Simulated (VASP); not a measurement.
A run of VASP 6.6.1 is set up as follows.

File INCAR:

```
SYSTEM = Gd
ALGO     = Normal         ! electronic algorithm
EDIFF    = 1E-7           ! SCF threshold, eV
ENCUT    = 520            ! plane-wave cutoff, eV
GGA      = PS             ! functional
ISIF     = 2              ! what is computed and relaxed
ISMEAR   = -1             ! smearing method
ISPIN    = 2              ! spin polarisation
IVDW     = 13             ! dispersion correction
LASPH    = .True.         ! aspherical terms in the spheres
LCHARG   = .False.        ! write CHGCAR
LMAXMIX  = 6              ! l up to which the mixer works
LORBIT   = 11             ! projections on sites
LREAL    = .False.        ! projectors in reciprocal space
LWAVE    = .False.        ! write WAVECAR
MAGMOM   = 7 7            ! initial moments
NBANDS   = 29             ! bands
NELM     = 150            ! most SCF steps
PREC     = Accurate       ! precision mode
SIGMA    = 0.05           ! smearing width, eV
```

Contents of KPOINTS:

```
k-points
0
Gamma
  8 8 5
  0 0 0
```

The input POSCAR:

```
Gd
1.0
    3.5342044779      0.0000000000      0.0000000000
   -1.7671022390      3.0607108600      0.0000000000
    0.0000000000      0.0000000000      5.6620218852
Gd
2
Direct
    0.6666666667      0.3333333333      0.7500000000
    0.3333333333      0.6666666667      0.2500000000
```

Potentials or basis: VASP PAW PBE potentials, release 64 (Gd).

Command:

```bash
$ cat potpaw_PBE.64/Gd/POTCAR > POTCAR
$ mpirun -np 1 vasp_std > vasp.out
```

**Question.** What does it give for the net moment?

**Answer.** 15.13 μB per cell.

**Question.** Estimate the dispersion energy per atom.

**Answer.** -0.183 eV.

**Question.** Estimate the pressure.

**Answer.** 0.1 GPa.

**Question.** What does it give for the site moments?

**Answer.** Gd +6.99 μB.

Caveat: the PAW data sets were made with another functional, which shifts forces and pressure a little. The state reached can hang on the start; a lower one may exist.

The PBEsol+D4 single point behind this (2 atoms in its input) needed 2.6 min on one MPI rank of Intel Xeon 6975P-C (Granite Rapids). The host was shared, so the time is rough.
